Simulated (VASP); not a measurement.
# Hf30GeO64 (a cell with a defect): single point with r2SCAN

System: Hf30GeO64 (a cell with a defect).

```
CELL_PARAMETERS angstrom
10.58864 0.00000 0.00000
5.29432 10.13941 0.00000
0.00000 0.00000 10.20345
ATOMIC_POSITIONS crystal
Hf 0.20063 0.63252 0.11907
Hf 0.45389 0.13610 0.12580
Hf 0.16961 0.13757 0.36597
Hf 0.42248 0.63370 0.36983
Hf 0.08204 0.36392 0.12604
Hf 0.33326 0.86669 0.11742
Hf 0.05223 0.86461 0.36549
Hf 0.30649 0.37152 0.37328
Hf 0.20297 0.62940 0.61782
Hf 0.44821 0.13327 0.61909
Hf 0.15737 0.13381 0.87034
Hf 0.41835 0.62779 0.86461
Hf 0.07661 0.37415 0.61168
Hf 0.33381 0.86855 0.61953
Hf 0.04808 0.87065 0.86958
Hf 0.29030 0.36746 0.87400
Hf 0.70138 0.63084 0.11841
Hf 0.94608 0.14304 0.12878
Hf 0.67233 0.14661 0.38131
Hf 0.91245 0.63367 0.36881
Hf 0.59224 0.36643 0.12794
Hf 0.83157 0.87222 0.11878
Hf 0.55266 0.87454 0.36906
Hf 0.70411 0.63074 0.61114
Hf 0.95106 0.13251 0.60313
Hf 0.65608 0.14016 0.86995
Hf 0.91451 0.63503 0.87080
Hf 0.83297 0.87040 0.62048
Hf 0.54990 0.86739 0.87089
Hf 0.78820 0.37056 0.86894
O 0.16907 0.02908 0.19286
O 0.41603 0.53265 0.19619
O 0.05726 0.03011 0.43518
O 0.29411 0.54292 0.43823
O 0.99987 0.73368 0.24277
O 0.26097 0.23154 0.24864
O 0.02129 0.73329 0.49556
O 0.27719 0.24030 0.49657
O 0.25544 0.77089 0.49352
O 0.50239 0.28465 0.51531
O 0.23123 0.76866 0.24179
O 0.48787 0.27058 0.25755
O 0.20234 0.46554 0.19183
O 0.44837 0.96857 0.19264
O 0.08867 0.46918 0.43945
O 0.33831 0.97424 0.44750
O 0.16778 0.02506 0.69869
O 0.42400 0.51970 0.68947
O 0.04968 0.03184 0.94977
O 0.29578 0.53420 0.94100
O 0.99439 0.73407 0.74443
O 0.21773 0.24308 0.74618
O 0.02098 0.73392 0.99389
O 0.26651 0.22958 0.99866
O 0.25496 0.76604 0.99230
O 0.49804 0.27138 0.00529
O 0.22894 0.76135 0.74294
O 0.45872 0.24185 0.76772
O 0.19786 0.46863 0.69356
O 0.44753 0.97056 0.69620
O 0.07739 0.46927 0.94605
O 0.33185 0.96778 0.94127
O 0.66603 0.03285 0.19573
O 0.91718 0.53820 0.18824
O 0.55213 0.04437 0.44036
O 0.81099 0.54348 0.45232
O 0.49972 0.73399 0.24484
O 0.75500 0.21995 0.24017
O 0.52219 0.74111 0.49410
O 0.76031 0.23050 0.51393
O 0.74781 0.78404 0.49186
O 0.03103 0.24825 0.50818
O 0.73035 0.77039 0.24470
O 0.00027 0.26420 0.24181
O 0.69758 0.46856 0.16687
O 0.95211 0.96599 0.19009
O 0.57203 0.48201 0.45856
O 0.83938 0.97097 0.44337
O 0.66676 0.03431 0.69170
O 0.91595 0.53146 0.69878
O 0.55115 0.03065 0.95053
O 0.79327 0.53925 0.93493
O 0.49097 0.73585 0.74550
O 0.68856 0.26987 0.75153
O 0.52063 0.73347 0.99416
O 0.76996 0.22888 0.99097
O 0.75226 0.77062 0.99382
O 0.99406 0.27417 0.99415
O 0.72773 0.76953 0.74259
O 0.95904 0.25477 0.74906
O 0.69514 0.47159 0.68984
O 0.94609 0.97308 0.69531
O 0.57606 0.46822 0.94274
O 0.83145 0.96747 0.93894
Ge 0.59548 0.38165 0.60431
```

- Program: VASP 6.6.1
- Task: single point
- Functional: r2SCAN
- Potentials or basis: VASP PAW PBE potentials, release 64 (Hf_pv, O, Ge_d)
- Cutoff: 580 eV
- k mesh: 1 × 1 × 1
- Occupations: fermi-dirac, width 0.01 eV
- Spin: no spin polarisation
- Dipole correction: no
- Charge: -4
- Further INCAR settings: LREAL = Auto; ALGO = Normal; EDIFF = 1e-06; NBANDS = 402; NELECT = 702.0

```
Largest force : 0.512 eV/Å
```

Forces on the atoms (eV/Å):
```
Hf   0.069 -0.047 -0.060
Hf   0.054 -0.069 -0.074
Hf  -0.178  0.062 -0.039
Hf  -0.032 -0.114 -0.025
Hf  -0.061  0.023 -0.019
Hf   0.054  0.046 -0.062
Hf  -0.060  0.076 -0.109
Hf  -0.113  0.024 -0.051
Hf   0.050 -0.042 -0.085
Hf   0.135  0.054  0.012
Hf  -0.099 -0.014 -0.118
Hf  -0.060 -0.079 -0.027
Hf   0.088 -0.079 -0.105
Hf   0.088  0.047 -0.069
Hf  -0.092  0.065 -0.042
Hf  -0.048 -0.055 -0.126
Hf   0.001 -0.174 -0.062
Hf  -0.005  0.014  0.011
Hf   0.051  0.030 -0.068
Hf  -0.175 -0.128 -0.057
Hf   0.174  0.086 -0.033
Hf   0.063  0.058 -0.056
Hf  -0.041 -0.022 -0.053
Hf   0.064 -0.139 -0.169
Hf   0.184  0.083 -0.124
Hf  -0.143  0.109 -0.138
Hf  -0.126 -0.081 -0.080
Hf   0.029  0.052 -0.099
Hf  -0.072  0.047 -0.051
Hf  -0.129 -0.001 -0.107
O    0.051 -0.051 -0.003
O   -0.009 -0.007  0.020
O   -0.053 -0.045  0.053
O    0.006 -0.078  0.060
O   -0.017  0.102  0.073
O   -0.051  0.038  0.046
O    0.086  0.092  0.065
O    0.129  0.078  0.063
O    0.090 -0.074  0.077
O    0.065 -0.076 -0.011
O   -0.084 -0.069  0.055
O   -0.067 -0.056  0.104
O    0.011  0.066  0.006
O    0.020  0.043  0.048
O    0.012  0.014  0.051
O    0.012  0.018  0.000
O    0.056 -0.067 -0.008
O    0.025  0.041  0.017
O    0.045 -0.052 -0.066
O    0.000 -0.032  0.028
O   -0.085  0.111  0.066
O   -0.135  0.083  0.081
O    0.070  0.097  0.054
O    0.065  0.142  0.038
O    0.062 -0.075  0.074
O    0.045 -0.158  0.080
O   -0.067 -0.124  0.045
O   -0.152 -0.101  0.091
O    0.006  0.082 -0.012
O    0.005  0.033 -0.006
O    0.065  0.046 -0.018
O    0.000  0.006  0.034
O   -0.045 -0.067 -0.098
O   -0.018 -0.032  0.012
O   -0.022 -0.035  0.064
O    0.229  0.413  0.197
O   -0.105  0.075  0.053
O   -0.154 -0.042 -0.081
O    0.065  0.086  0.075
O   -0.049 -0.134  0.138
O    0.062 -0.056  0.073
O    0.195 -0.150  0.144
O   -0.050 -0.062  0.090
O    0.238 -0.250 -0.183
O   -0.145  0.185 -0.243
O   -0.053 -0.005  0.042
O   -0.273  0.170  0.112
O    0.033  0.031  0.042
O    0.001 -0.072 -0.003
O    0.038 -0.023 -0.010
O    0.011 -0.036  0.011
O    0.044 -0.018  0.037
O   -0.116  0.095  0.054
O   -0.062  0.030  0.074
O    0.085  0.127  0.066
O    0.048  0.139  0.044
O    0.074 -0.094  0.035
O    0.084 -0.129  0.068
O   -0.050 -0.065  0.090
O   -0.128 -0.081  0.076
O    0.009  0.060 -0.013
O   -0.023 -0.018 -0.003
O    0.046  0.093 -0.057
O    0.034 -0.008  0.049
Ge   0.119  0.011 -0.077
```

Levels at points of the mesh, in eV from the Fermi level:
```
           k point  band 348  band 349  band 350  band 351  band 352  band 353  band 354  band 355
(0.00, 0.00, 0.00)     -0.47     -0.43     -0.39     -0.34      4.21      4.48      4.51      4.56
```

Wall time 15 min on 4 MPI ranks on Intel(R) Xeon(R) Platinum 8488C (Sapphire Rapids), with other jobs on the host, peak memory 0.48 GiB a rank.

Caveat: the k points lie up to 0.67 Å⁻¹ apart; the cell carries a net charge on a neutralising background, which shifts energy and pressure; the cell is charged against a uniform background, so pressure and absolute levels hang on convention; the PAW data sets were made with another functional, which shifts forces and pressure a little; spin-orbit coupling is left out, which moves the levels of the heavy elements.
